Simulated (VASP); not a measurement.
# Mo (Im-3m) in VASP: single point with PBE

Aim: the single point of Mo with PBE.

Program: VASP 6.6.1. These are calculated values, not measurements. Logs are shortened: lines on timing, memory, paths and dates and some standing lists are left out, and cuts for length are marked.

### 1 The cell of the first run

Symmetry: Im-3m, No. 229, cubic system. The conventional cell has a = 3.161 Å, b = 3.161 Å, c = 3.161 Å, α = 90.00°, β = 90.00°, γ = 90.00°. Within 3.6 Å of Mo (site symmetry m-3m) lie 14 Mo at 2.74 to 3.16 Å.

### 2 Single point, PBE

Input file INCAR:

```
ALGO = Normal
EDIFF = 1E-6
ENCUT = 500
GGA = PE
GGA_COMPAT = F
ISIF = 2
ISMEAR = 1
LASPH = T
LCHARG = F
LREAL = F
LWAVE = F
NBANDS = 13
NELM = 120
PREC = Accurate
SIGMA = 0.1
```

Input file KPOINTS:

```
k-points
0
Gamma
  17 17 17
```

Input file POSCAR:

```
Mo
1.0
   -1.5806560836      1.5806560836      1.5806560836
    1.5806560836     -1.5806560836      1.5806560836
    1.5806560836      1.5806560836     -1.5806560836
Mo
1
Direct
    0.0000000000      0.0000000000      0.0000000000
```

Potentials or basis: VASP PAW PBE potentials, release 64 (Mo_sv).

Started as:

```
cat potpaw_PBE.64/Mo_sv/POTCAR > POTCAR
mpirun -np 1 vasp_std > vasp.out
```

OUTCAR:

```text
EDIFF = 1E-6
   ENCUT = 500
   GGA = PE
   ISIF = 2
   ISMEAR = 1
   LASPH = T
   LREAL = F
   NELM = 120
   PREC = Accurate

 ion  position               nearest neighbor table
   1  0.000  0.000  0.000-

  LATTYP: Found a body centered cubic cell.
 ALAT       =     3.1613121672

  Lattice vectors:

 A1 = (  -1.5806560836,   1.5806560836,   1.5806560836)
 A2 = (   1.5806560836,  -1.5806560836,   1.5806560836)
 A3 = (   1.5806560836,   1.5806560836,  -1.5806560836)

Analysis of symmetry for initial positions (statically):
=====================================================================
 Subroutine PRICEL returns:
 Original cell was already a primitive cell.

 Routine SETGRP: Setting up the symmetry group for a
 body centered cubic supercell.

 Subroutine GETGRP returns: Found 48 space group operations
 (whereof 48 operations were pure point group operations)
 out of a pool of 48 trial point group operations.

The static configuration has the point symmetry O_h .

Analysis of symmetry for dynamics (positions and initial velocities):
=====================================================================
 Subroutine PRICEL returns:
 Original cell was already a primitive cell.

 Routine SETGRP: Setting up the symmetry group for a
 body centered cubic supercell.

 Subroutine GETGRP returns: Found 48 space group operations
 (whereof 48 operations were pure point group operations)
 out of a pool of 48 trial point group operations.

The dynamic configuration has the point symmetry O_h .

 Subroutine INISYM returns: Found 48 space group operations
 (whereof 48 operations are pure point group operations),
 and found     1 'primitive' translations

----------------------------------------------------------------------------------------

                                     Primitive cell

  volume of cell :      15.7969

  direct lattice vectors                    reciprocal lattice vectors
    -1.580656084  1.580656084  1.580656084     0.000000000  0.316324345  0.316324345
     1.580656084 -1.580656084  1.580656084     0.316324345  0.000000000  0.316324345
     1.580656084  1.580656084 -1.580656084     0.316324345  0.316324345  0.000000000

  length of vectors
     2.737776646  2.737776646  2.737776646     0.447350179  0.447350179  0.447350179

  position of ions in fractional coordinates (direct lattice)
     0.000000000  0.000000000  0.000000000

  ion indices of the primitive-cell ions
   primitive index   ion index
                 1           1

----------------------------------------------------------------------------------------

 KPOINTS: k-points

Automatic generation of k-mesh.
 Grid dimensions read from file:
 generate k-points for:   17   17   17

 Generating k-lattice:

  Cartesian coordinates                     Fractional coordinates (reciprocal lattice)
     0.000000000  0.018607314  0.018607314     0.058823529  0.000000000  0.000000000
     0.018607314  0.000000000  0.018607314     0.000000000  0.058823529  0.000000000
     0.018607314  0.018607314  0.000000000     0.000000000  0.000000000  0.058823529

  Length of vectors
     0.026314716  0.026314716  0.026314716

  Shift w.r.t. Gamma in fractional coordinates (k-lattice)
     0.000000000  0.000000000  0.000000000

 Subroutine IBZKPT returns following result:
 ===========================================

 Found    165 irreducible k-points:

 Following reciprocal coordinates:
            Coordinates               Weight
  0.000000  0.000000  0.000000      1.000000
  0.058824  0.000000  0.000000     12.000000
  0.117647  0.000000  0.000000     12.000000
  0.176471  0.000000  0.000000     12.000000
  0.235294  0.000000  0.000000     12.000000
  0.294118  0.000000  0.000000     12.000000
[... 16 lines left out ...]
  0.411765  0.117647 -0.000000     48.000000
  0.176471  0.176471  0.000000     24.000000
 [... further k-points ...]
   k-points           NKPTS =    165   k-points in BZ     NKDIM =    165   number of bands    NBANDS=     13
   number of dos      NEDOS =    301   number of ions     NIONS =      1
   total plane-waves  NPLWV =   8000
   dimension x,y,z NGX =    20 NGY =   20 NGZ =   20
   dimension x,y,z NGXF=    40 NGYF=   40 NGZF=   40
   ions per type =               1
   NGX,Y,Z   is equivalent  to a cutoff of  12.14, 12.14, 12.14 a.u.
   NGXF,Y,Z  is equivalent  to a cutoff of  24.29, 24.29, 24.29 a.u.
 SYSTEM =  unknown system
   PREC   = accura    normal or accurate (medium, high low for compatibility)
   ISTART =      0    job   : 0-new  1-cont  2-samecut
   ICHARG =      2    charge: 1-file 2-atom 10-const
   ISPIN  =      1    spin polarized calculation?
   LNONCOLLINEAR =      F non collinear calculations
   LSORBIT =      F    spin-orbit coupling
   LASPH  =      T    aspherical Exc in radial PAW
   ENCUT  =  500.0 eV  36.75 Ry    6.06 a.u.   4.99  4.99  4.99*2*pi/ulx,y,z
   NELM   =    120;   NELMIN=  2; NELMDL= -5     # of ELM steps
   EDIFF  = 0.1E-05   stopping-criterion for ELM
   LREAL  =      F    real-space projection
   EDIFFG = 0.1E-04   stopping-criterion for IOM
   NSW    =      0    number of steps for IOM
   IBRION =     -1    ionic relax: 0-MD 1-quasi-New 2-CG
   NFREE  =      0    steps in history (QN), initial steepest desc. (CG)
   ISIF   =      2    stress and relaxation
   ISYM   =      2    0-nonsym 1-usesym 2-fastsym
   POTIM  = 0.5000    time-step for ionic-motion
   TEBEG  =    0.0;   TEEND  =   0.0 temperature during run
   PSTRESS=    0.0 pullay stress
   NELECT =      14.0000    total number of electrons
   NUPDOWN=      -1.0000    fix difference up-down
   EMIN   =  10.00;   EMAX   =-10.00  energy-range for DOS
   EFERMI =   0.00;   METHOD = LEGACY
   ISMEAR =     1;   SIGMA  =   0.10  broadening in eV -4-tet -1-fermi 0-gaus
   EFERMI_NEDOS =   21; number of points for ismear=-14 and -15
   IALGO  =     38    algorithm
   IMIX   =      4    mixing-type and parameters
     AMIX     =   0.40;   BMIX     =  1.00
     AMIX_MAG =   1.60;   BMIX_MAG =  1.00
  volume/ion in A,a.u.               =      15.80       106.60
  Fermi-wavevector in a.u.,A,eV,Ry     =   1.572510  2.971613 33.644326  2.472788
  Thomas-Fermi vector in A             =   2.673934
   LORBIT       =      0    0 simple, 1 ext, 2 COOP (PROOUT), +10 PAW based schemes
   GGA     = PE    functional components
   LHFCALC =     F    Hartree Fock is set to
   AEXX    =    0.0000 exact exchange contribution
   IVDW    =     0    specifies the selected vdW correction
   LEPSILON=     F    determine dielectric tensor
   LRPA    =     F    only Hartree local field effects (RPA)
 non-spin polarized calculation
 Methfessel and Paxton  Order N= 1 SIGMA  =   0.10
  energy-cutoff  :      500.00
  volume of cell :       15.80
 maximum number of plane-waves:       414
   NGX =  9   NGY =  9   NGZ =  9

 number of electron      14.0000004 magnetization

 Free energy of the ion-electron system (eV)
  ---------------------------------------------------
  ext. energy  EPLUGINS =         0.00000000
  ---------------------------------------------------
  free energy    TOTEN  =       -10.93775476 eV

  energy without entropy =      -10.93789682  energy(sigma->0) =      -10.93780211

 E-fermi :  12.4643     XC(G=0): -13.3326

 val. band max:       12.4305818412   @ k =   0.3529   0.0588   0.0588
 cond. band min:      12.4899208481   @ k =  -0.3529   0.3529   0.2353
 fundamental gap:      0.0593390070
 Fermi energy:        12.4642843787

 k-point     1 :       0.0000    0.0000    0.0000
  band No.  band energies     occupation
      1     -48.8630      2.00000
      2     -22.1527      2.00000
      3     -22.1527      2.00000
      4     -22.1527      2.00000
      5       5.2239      2.00000
      6      11.0762      2.00000
      7      11.0762      2.00000
      8      11.0762      2.00000
      9      14.0634     -0.00000
     10      14.0635     -0.00000
     11      27.2416      0.00000
     12      27.2416      0.00000
     13      27.2416      0.00000

 k-point     2 :       0.0588    0.0000    0.0000
  band No.  band energies     occupation
      1     -48.8547      2.00000
      2     -22.2016      2.00000
      3     -22.1678      2.00000
      4     -22.1531      2.00000
      5       5.3757      2.00000
      6      10.9909      2.00000
      7      11.0625      2.00000
      8      11.2179      2.00000
      9      13.9373     -0.00000
     10      14.0657     -0.00000
     11      27.3549      0.00000
     12      27.4969      0.00000
     13      27.5376      0.00000

 k-point     3 :       0.1176    0.0000    0.0000
  band No.  band energies     occupation
      1     -48.8306      2.00000
      2     -22.3403      2.00000
      3     -22.2109      2.00000
      4     -22.1540      2.00000
      5       5.8066      2.00000
      6      10.7559      2.00000
      7      11.0004      2.00000
      8      11.6365      2.00000
      9      13.6695     -0.00000
     10      14.0787     -0.00000
     11      27.6146      0.00000
     12      28.2389      0.00000
     13      28.2512      0.00000

 k-point     4 :       0.1765    0.0000    0.0000
  band No.  band energies     occupation
      1     -48.7939      2.00000
      2     -22.5468      2.00000
      3     -22.2756      2.00000
      4     -22.1556      2.00000
      5       6.4308      2.00000
      6      10.4230      2.00000
      7      10.8761      2.00000
      8      12.3117      2.05299
      9      13.4842     -0.00000
     10      14.1171     -0.00000
     11      27.7447      0.00000
     12      28.8663      0.00000
     13      29.4056      0.00000

 k-point     5 :       0.2353    0.0000    0.0000
  band No.  band energies     occupation
      1     -48.7493      2.00000
      2     -22.7899      2.00000
      3     -22.3527      2.00000
      4     -22.1575      2.00000
      5       7.0609      2.00000
      6      10.0529      2.00000
      7      10.8337      2.00000
      8      13.2069     -0.00000
      9      13.5057     -0.00000
     10      14.1951     -0.00000
     11      27.3725      0.00000
     12      28.6885      0.00000
     13      30.9152      0.00000
[... 257 lines left out ...]
 k-point    22 :       0.3529    0.1176    0.0000
  band No.  band energies     occupation
      1     -48.6194      2.00000
      2     -23.3696      2.00000
      3     -22.6053      2.00000
      4     -22.2268      2.00000
      5       7.6814      2.00000
      6       9.2975      2.00000
      7      12.0042      2.00000
      8      13.9000     -0.00000
      9      14.9379      0.00000
     10      17.3630      0.00000
     11      24.5125      0.00000
     12      25.5427      0.00000
     13      29.6746      0.00000

 k-point    23 :       0.4118    0.1176   -0.0000
  band No.  band energies     occupation
      1     -48.6034      2.00000
      2     -23.4396      2.00000
      3     -22.6407      2.00000
      4     -22.2283      2.00000
      5       7.5722      2.00000
      6       9.2051      2.00000
      7      12.5061      0.35625
      8      13.9566     -0.00000
      9      15.1863      0.00000
     10      18.0848      0.00000
     11      23.6597      0.00000
     12      25.0704      0.00000
     13      28.9824      0.00000

 k-point    24 :       0.1765    0.1765    0.0000
  band No.  band energies     occupation
      1     -48.6924      2.00000
      2     -23.0215      2.00000
      3     -22.4416      2.00000
      4     -22.2431      2.00000
      5       7.9756      2.00000
      6       9.8789      2.00000
      7      10.1999      2.00000
      8      13.2357     -0.00000
      9      14.5996      0.00000
     10      15.0783      0.00000
     11      27.1213      0.00000
     12      28.1060      0.00000
     13      30.9167      0.00000

 [... further k-points ...]

------------------------ aborting loop because EDIFF is reached ----------------------------------------

  FORCE on cell =-STRESS in cart. coord.  units (eV):
  Direction    XX          YY          ZZ          XY          YZ          ZX
  --------------------------------------------------------------------------------------
  -------------------------------------------------------------------------------------
  Total        0.0484984      0.0484984      0.0484984      0.0000000     -0.0000000      0.0000000
  in kB        4.9188806      4.9188806      4.9188806      0.0000000     -0.0000000      0.0000000
  external PRESSURE =       4.9188806 kB  Pullay stress =       0.0000000 kB

 VOLUME and BASIS-vectors are now :
 -----------------------------------------------------------------------------
  energy-cutoff  :      500.00
  volume of cell :       15.80
      direct lattice vectors                 reciprocal lattice vectors
    -1.580656084  1.580656084  1.580656084     0.000000000  0.316324345  0.316324345
     1.580656084 -1.580656084  1.580656084     0.316324345  0.000000000  0.316324345
     1.580656084  1.580656084 -1.580656084     0.316324345  0.316324345  0.000000000

 POSITION                                       TOTAL-FORCE (eV/Angst)
 -----------------------------------------------------------------------------------
      0.00000      0.00000      0.00000        -0.000000     -0.000000     -0.000000
 -----------------------------------------------------------------------------------
    total drift:                                0.000000     -0.000000      0.000000

  FREE ENERGIE OF THE ION-ELECTRON SYSTEM (eV)
  ---------------------------------------------------
  free  energy   TOTEN  =       -10.9377547584 eV

  energy  without entropy=      -10.9378968245  energy(sigma->0) =      -10.93780211
```

Wall time 35 s (1 thread of Intel Xeon 8259CL, shared host); peak memory 0.15 GiB.

Results:

```
Free energy            : -10.9378 eV
Pressure               : 0.5 GPa
Band gap on the k mesh : zero (bands 7 and 8 overlap by 5.04 eV)
```

The gap in the log of VASP goes by the Fermi energy; the results here count the filled bands.